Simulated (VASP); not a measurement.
# CsI (Fm-3m) in VASP: settings compared

CsI is run at these levels: RPBE, PBE, BLYP; tasks: single point.

Program: VASP 6.6.1. These are calculated values, not measurements. Logs are shortened: lines on timing, memory, paths and dates and some standing lists are left out, and cuts for length are marked.

## (1) The cell of the first run

Symmetry: Fm-3m, No. 225, cubic system. The conventional cell has a = 7.810 Å, b = 7.810 Å, c = 7.810 Å, α = 90.00°, β = 90.00°, γ = 90.00°. Within 5.1 Å of Cs (site symmetry m-3m) lie 6 I at 3.91 Å. Within 5.1 Å of I (site symmetry m-3m) lie 6 Cs at 3.91 Å.

## (2) Single point, RPBE

The input, INCAR:

```
  ALGO = Normal
  EDIFF = 1E-6
  ENCUT = 500
  GGA = RP
  GGA_COMPAT = False
  ISIF = 2
  ISMEAR = 0
  LASPH = True
  LCHARG = False
  LREAL = False
  LWAVE = False
  NBANDS = 15
  NELM = 120
  PREC = Accurate
  SIGMA = 0.065
```

The input, KPOINTS:

```
k-points
0
Gamma
  4 4 4
```

The input, POSCAR:

```
CsI
1.0
    0.0000000000      3.9050812520      3.9050812520
    3.9050812520      0.0000000000      3.9050812520
    3.9050812520      3.9050812520      0.0000000000
Cs I
1 1
Direct
    0.0000000000      0.0000000000      0.0000000000
    0.5000000000      0.5000000000      0.5000000000
```

Potentials or basis: VASP PAW PBE potentials, release 64 (Cs_sv, I).

Command:

```bash
> cat potpaw_PBE.64/Cs_sv/POTCAR potpaw_PBE.64/I/POTCAR > POTCAR
> mpirun -np 1 vasp_std > vasp.out
```

OUTCAR:

```text
EDIFF = 1E-6
   ENCUT = 500
   GGA = RP
   ISIF = 2
   ISMEAR = 0
   LASPH = True
   LREAL = False
   NELM = 120
   PREC = Accurate

 ion  position               nearest neighbor table
   1  0.000  0.000  0.000-
   2  0.500  0.500  0.500-

  LATTYP: Found a face centered cubic cell.
 ALAT       =     7.8101625040

  Lattice vectors:

 A1 = (   0.0000000000,   3.9050812520,   3.9050812520)
 A2 = (   3.9050812520,   0.0000000000,   3.9050812520)
 A3 = (   3.9050812520,   3.9050812520,   0.0000000000)

Analysis of symmetry for initial positions (statically):
=====================================================================
 Subroutine PRICEL returns:
 Original cell was already a primitive cell.

 Routine SETGRP: Setting up the symmetry group for a
 face centered cubic supercell.

 Subroutine GETGRP returns: Found 48 space group operations
 (whereof 48 operations were pure point group operations)
 out of a pool of 48 trial point group operations.

The static configuration has the point symmetry O_h .

Analysis of symmetry for dynamics (positions and initial velocities):
=====================================================================
 Subroutine PRICEL returns:
 Original cell was already a primitive cell.

 Routine SETGRP: Setting up the symmetry group for a
 face centered cubic supercell.

 Subroutine GETGRP returns: Found 48 space group operations
 (whereof 48 operations were pure point group operations)
 out of a pool of 48 trial point group operations.

The dynamic configuration has the point symmetry O_h .

 Subroutine INISYM returns: Found 48 space group operations
 (whereof 48 operations are pure point group operations),
 and found     1 'primitive' translations

----------------------------------------------------------------------------------------

                                     Primitive cell

  volume of cell :     119.1023

  direct lattice vectors                    reciprocal lattice vectors
     0.000000000  3.905081252  3.905081252    -0.128038309  0.128038309  0.128038309
     3.905081252  0.000000000  3.905081252     0.128038309 -0.128038309  0.128038309
     3.905081252  3.905081252  0.000000000     0.128038309  0.128038309 -0.128038309

  length of vectors
     5.522618869  5.522618869  5.522618869     0.221768856  0.221768856  0.221768856

  position of ions in fractional coordinates (direct lattice)
     0.000000000  0.000000000  0.000000000
     0.500000000  0.500000000  0.500000000

  ion indices of the primitive-cell ions
   primitive index   ion index
                 1           1
                 2           2

----------------------------------------------------------------------------------------

 KPOINTS: k-points

Automatic generation of k-mesh.
 Grid dimensions read from file:
 generate k-points for:    4    4    4

 Generating k-lattice:

  Cartesian coordinates                     Fractional coordinates (reciprocal lattice)
    -0.032009577  0.032009577  0.032009577     0.250000000  0.000000000  0.000000000
     0.032009577 -0.032009577  0.032009577     0.000000000  0.250000000  0.000000000
     0.032009577  0.032009577 -0.032009577     0.000000000  0.000000000  0.250000000

  Length of vectors
     0.055442214  0.055442214  0.055442214

  Shift w.r.t. Gamma in fractional coordinates (k-lattice)
     0.000000000  0.000000000  0.000000000

 Subroutine IBZKPT returns following result:
 ===========================================

 Found      8 irreducible k-points:

 Following reciprocal coordinates:
            Coordinates               Weight
  0.000000  0.000000  0.000000      1.000000
  0.250000  0.000000  0.000000      8.000000
  0.500000  0.000000  0.000000      4.000000
  0.250000  0.250000  0.000000      6.000000
  0.500000  0.250000  0.000000     24.000000
 -0.250000  0.250000  0.000000     12.000000
  0.500000  0.500000  0.000000      3.000000
 -0.250000  0.500000  0.250000      6.000000
   k-points           NKPTS =      8   k-points in BZ     NKDIM =      8   number of bands    NBANDS=     15
   number of dos      NEDOS =    301   number of ions     NIONS =      2
   total plane-waves  NPLWV =  64000
   dimension x,y,z NGX =    40 NGY =   40 NGZ =   40
   dimension x,y,z NGXF=    80 NGYF=   80 NGZF=   80
   ions per type =               1   1
   NGX,Y,Z   is equivalent  to a cutoff of  12.04, 12.04, 12.04 a.u.
   NGXF,Y,Z  is equivalent  to a cutoff of  24.08, 24.08, 24.08 a.u.
 SYSTEM =  unknown system
   PREC   = accura    normal or accurate (medium, high low for compatibility)
   ISTART =      0    job   : 0-new  1-cont  2-samecut
   ICHARG =      2    charge: 1-file 2-atom 10-const
   ISPIN  =      1    spin polarized calculation?
   LNONCOLLINEAR =      F non collinear calculations
   LSORBIT =      F    spin-orbit coupling
   LASPH  =      T    aspherical Exc in radial PAW
   ENCUT  =  500.0 eV  36.75 Ry    6.06 a.u.  10.07 10.07 10.07*2*pi/ulx,y,z
   NELM   =    120;   NELMIN=  2; NELMDL= -5     # of ELM steps
   EDIFF  = 0.1E-05   stopping-criterion for ELM
   LREAL  =      F    real-space projection
   EDIFFG = 0.1E-04   stopping-criterion for IOM
   NSW    =      0    number of steps for IOM
   IBRION =     -1    ionic relax: 0-MD 1-quasi-New 2-CG
   NFREE  =      0    steps in history (QN), initial steepest desc. (CG)
   ISIF   =      2    stress and relaxation
   ISYM   =      2    0-nonsym 1-usesym 2-fastsym
   POTIM  = 0.5000    time-step for ionic-motion
   TEBEG  =    0.0;   TEEND  =   0.0 temperature during run
   PSTRESS=    0.0 pullay stress
   NELECT =      16.0000    total number of electrons
   NUPDOWN=      -1.0000    fix difference up-down
   EMIN   =  10.00;   EMAX   =-10.00  energy-range for DOS
   EFERMI =   0.00;   METHOD = LEGACY
   ISMEAR =     0;   SIGMA  =   0.07  broadening in eV -4-tet -1-fermi 0-gaus
   EFERMI_NEDOS =   21; number of points for ismear=-14 and -15
   IALGO  =     38    algorithm
   IMIX   =      4    mixing-type and parameters
     AMIX     =   0.40;   BMIX     =  1.00
     AMIX_MAG =   1.60;   BMIX_MAG =  1.00
  volume/ion in A,a.u.               =      59.55       401.87
  Fermi-wavevector in a.u.,A,eV,Ry     =   0.838445  1.584432  9.564767  0.702991
  Thomas-Fermi vector in A             =   1.952501
   LORBIT       =      0    0 simple, 1 ext, 2 COOP (PROOUT), +10 PAW based schemes
   GGA     = RP    functional components
   LHFCALC =     F    Hartree Fock is set to
   AEXX    =    0.0000 exact exchange contribution
   IVDW    =     0    specifies the selected vdW correction
   LEPSILON=     F    determine dielectric tensor
   LRPA    =     F    only Hartree local field effects (RPA)
 non-spin polarized calculation
 Gauss-broadening in eV      SIGMA  =   0.07
  energy-cutoff  :      500.00
  volume of cell :      119.10
 maximum number of plane-waves:      3042
   NGX = 21   NGY = 21   NGZ = 21

 number of electron      15.9999997 magnetization

 Free energy of the ion-electron system (eV)
  ---------------------------------------------------
  ext. energy  EPLUGINS =         0.00000000
  ---------------------------------------------------
  free energy    TOTEN  =        -5.17144093 eV

  energy without entropy =       -5.17144093  energy(sigma->0) =       -5.17144093

 E-fermi :  -0.3506     XC(G=0):  -6.4210

 val. band max:       -0.6299022069   @ k =   0.0000   0.0000   0.0000
 cond. band min:       3.5634067941   @ k =   0.0000   0.0000   0.0000
 fundamental gap:      4.1933090010
 Fermi energy:        -0.3505520978

 k-point     1 :       0.0000    0.0000    0.0000
  band No.  band energies     occupation
      1     -20.6292      2.00000
      2     -10.7749      2.00000
      3      -7.4375      2.00000
      4      -7.4375      2.00000
      5      -7.4375      2.00000
      6      -0.6299      2.00000
      7      -0.6299      2.00000
      8      -0.6299      2.00000
      9       3.5634      0.00000
     10       5.2003      0.00000
     11       5.2003      0.00000
     12       5.2003      0.00000
     13       5.6921      0.00000
     14       5.6921      0.00000
     15       8.5422      0.00000

 k-point     2 :       0.2500    0.0000    0.0000
  band No.  band energies     occupation
      1     -20.6257      2.00000
      2     -10.7951      2.00000
      3      -7.4389      2.00000
      4      -7.4389      2.00000
      5      -7.4140      2.00000
      6      -1.0335      2.00000
      7      -0.7950      2.00000
      8      -0.7950      2.00000
      9       4.5797      0.00000
     10       5.2796      0.00000
     11       5.7552      0.00000
     12       5.7552      0.00000
     13       6.4732      0.00000
     14       6.4732      0.00000
     15       9.3485      0.00000

 k-point     3 :       0.5000    0.0000    0.0000
  band No.  band energies     occupation
      1     -20.6222      2.00000
      2     -10.8150      2.00000
      3      -7.4402      2.00000
      4      -7.4402      2.00000
      5      -7.3907      2.00000
      6      -1.3546      2.00000
      7      -0.9448      2.00000
      8      -0.9448      2.00000
      9       5.4992      0.00000
     10       5.9161      0.00000
     11       6.8463      0.00000
     12       6.8463      0.00000
     13       7.7641      0.00000
     14       7.7641      0.00000
     15       8.2017      0.00000

 k-point     4 :       0.2500    0.2500    0.0000
  band No.  band energies     occupation
      1     -20.6247      2.00000
      2     -10.7815      2.00000
      3      -7.4669      2.00000
      4      -7.4669      2.00000
      5      -7.4313      2.00000
      6      -1.0915      2.00000
      7      -0.6920      2.00000
      8      -0.6920      2.00000
      9       4.5179      0.00000
     10       4.5299      0.00000
     11       6.0096      0.00000
     12       6.3567      0.00000
     13       6.3567      0.00000
     14       7.3008      0.00000
     15       9.0817      0.00000

 k-point     5 :       0.5000    0.2500    0.0000
  band No.  band energies     occupation
      1     -20.6212      2.00000
      2     -10.7809      2.00000
      3      -7.5074      2.00000
      4      -7.4688      2.00000
      5      -7.4501      2.00000
      6      -1.0913      2.00000
      7      -0.8888      2.00000
      8      -0.8352      2.00000
      9       4.7798      0.00000
     10       5.7542      0.00000
     11       6.8072      0.00000
     12       6.9192      0.00000
     13       6.9799      0.00000
     14       7.2639      0.00000
     15       8.0066      0.00000

 k-point     6 :      -0.2500    0.2500    0.0000
  band No.  band energies     occupation
      1     -20.6223      2.00000
      2     -10.7946      2.00000
      3      -7.5036      2.00000
      4      -7.4407      2.00000
      5      -7.4076      2.00000
      6      -1.2107      2.00000
      7      -0.9306      2.00000
      8      -0.7840      2.00000
      9       5.3113      0.00000
     10       5.3689      0.00000
     11       6.1969      0.00000
     12       6.3765      0.00000
     13       7.1320      0.00000
     14       7.9831      0.00000
     15       8.1844      0.00000

 k-point     7 :       0.5000    0.5000    0.0000
  band No.  band energies     occupation
      1     -20.6203      2.00000
      2     -10.7458      2.00000
      3      -7.5844      2.00000
      4      -7.4969      2.00000
      5      -7.4969      2.00000
      6      -0.9076      2.00000
      7      -0.7226      2.00000
      8      -0.7226      2.00000
      9       4.0709      0.00000
     10       5.4524      0.00000
     11       6.4152      0.00000
     12       6.8107      0.00000
     13       7.5594      0.00000
     14       7.7491      0.00000
     15       7.7491      0.00000

 k-point     8 :      -0.2500    0.5000    0.2500
  band No.  band energies     occupation
      1     -20.6202      2.00000
      2     -10.7666      2.00000
      3      -7.5406      2.00000
      4      -7.5406      2.00000
      5      -7.4179      2.00000
      6      -1.0284      2.00000
      7      -0.8377      2.00000
      8      -0.8377      2.00000
      9       5.2813      0.00000
     10       5.2813      0.00000
     11       6.2175      0.00000
     12       6.2946      0.00000
     13       7.7729      0.00000
     14       8.1137      0.00000
     15       8.4693      0.00000

------------------------ aborting loop because EDIFF is reached ----------------------------------------

  FORCE on cell =-STRESS in cart. coord.  units (eV):
  Direction    XX          YY          ZZ          XY          YZ          ZX
  --------------------------------------------------------------------------------------
  -------------------------------------------------------------------------------------
  Total        0.7732285      0.7732285      0.7732285      0.0000000     -0.0000000      0.0000000
  in kB       10.4015536     10.4015536     10.4015536      0.0000000     -0.0000000      0.0000000
  external PRESSURE =      10.4015536 kB  Pullay stress =       0.0000000 kB

 VOLUME and BASIS-vectors are now :
 -----------------------------------------------------------------------------
  energy-cutoff  :      500.00
  volume of cell :      119.10
      direct lattice vectors                 reciprocal lattice vectors
     0.000000000  3.905081252  3.905081252    -0.128038309  0.128038309  0.128038309
     3.905081252  0.000000000  3.905081252     0.128038309 -0.128038309  0.128038309
     3.905081252  3.905081252  0.000000000     0.128038309  0.128038309 -0.128038309

 POSITION                                       TOTAL-FORCE (eV/Angst)
 -----------------------------------------------------------------------------------
      0.00000      0.00000      0.00000         0.000000     -0.000000      0.000000
      3.90508      3.90508      3.90508         0.000000      0.000000      0.000000
 -----------------------------------------------------------------------------------
    total drift:                                0.000000     -0.000000     -0.000000

  FREE ENERGIE OF THE ION-ELECTRON SYSTEM (eV)
  ---------------------------------------------------
  free  energy   TOTEN  =        -5.1714409287 eV

  energy  without entropy=       -5.1714409286  energy(sigma->0) =       -5.17144093
```

Wall time 12 s (1 thread of Intel Xeon Platinum 8488C (Sapphire Rapids), shared host); peak memory 0.23 GiB.

Results:

- Free energy: -5.1714 eV
- Pressure: 1.0 GPa
- Band gap on the k mesh: 4.19 eV

Caveat: the PAW data sets were made with another functional, which shifts forces and pressure a little; spin-orbit coupling is left out, which moves the levels of the heavy elements.

[end of part 1 of 2]
